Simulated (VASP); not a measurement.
Set up this calculation in VASP 6.6.1, as the native input.

```yaml
Task: single point
Functional: PBE
Potentials_or_basis: VASP PAW PBE potentials, release 64 (H, Fe, Nb_sv)
Cutoff: 520 eV
k_mesh: 6 × 6 × 6
Occupations: fermi-dirac, width 0.1 eV
Spin: no spin polarisation
Dipole_correction: no
Further_INCAR_settings: ALGO = Normal; EDIFF = 1e-06; NBANDS = 24
```

The structure of NbFeH6 lies in POSCAR:

```
NbFeH6
1.0
    4.8815940000      0.0000000000      0.0000000000
   -2.4407970000      4.2275900000      0.0000000000
   -2.4407970000      1.4091970000      4.2246360000
H Fe Nb
6 1 1
Direct
    0.3454000000      0.2543000000      0.2598000000
    0.7457000000      0.8313000000      0.2598000000
    0.1687000000      0.6546000000      0.2598000000
    0.6546000000      0.7457000000      0.7402000000
    0.2543000000      0.1687000000      0.7402000000
    0.8313000000      0.3454000000      0.7402000000
    0.0000000000      0.0000000000      0.0000000000
    0.5000000000      0.5000000000      0.5000000000
```

The input as run:

INCAR

```
PREC     = Accurate       # precision mode
ENCUT    = 520            # plane-wave cutoff, eV
EDIFF    = 1E-6           # SCF threshold, eV
ISMEAR   = -1             # smearing method
SIGMA    = 0.1            # smearing width, eV
LREAL    = False          # projectors in reciprocal space
LASPH    = True           # aspherical terms in the spheres
NELM     = 60             # most SCF steps
ALGO     = Normal         # electronic algorithm
ISIF     = 2              # what is computed and relaxed
LWAVE    = False          # write WAVECAR
LCHARG   = False          # write CHGCAR
GGA      = PE             # functional
NBANDS   = 24             # bands
```

KPOINTS

```
regular mesh
0
Gamma
  6 6 6
```

Potentials or basis: VASP PAW PBE potentials, release 64 (H, Fe, Nb_sv).

Launch:

```sh
$ cat potpaw_PBE.64/H/POTCAR potpaw_PBE.64/Fe/POTCAR potpaw_PBE.64/Nb_sv/POTCAR > POTCAR
$ mpirun -np 1 vasp_std > vasp.out
```

It gave:

The pressure is -4.6 GPa and the largest force is 2.571 eV/Å. The band gap on the k mesh is zero (an odd number of electrons rules out a gap without spin polarisation).

Caveat: the cell stands under tension; an odd number of electrons without spin polarisation forces a metal; a magnetic or distorted state may lie lower; the run has no spin polarisation.

Run time: 4.6 min on 1 thread of AMD EPYC 7R43 64-Core Processor (Zen 3), with other jobs on the host, peak memory 0.23 GiB.
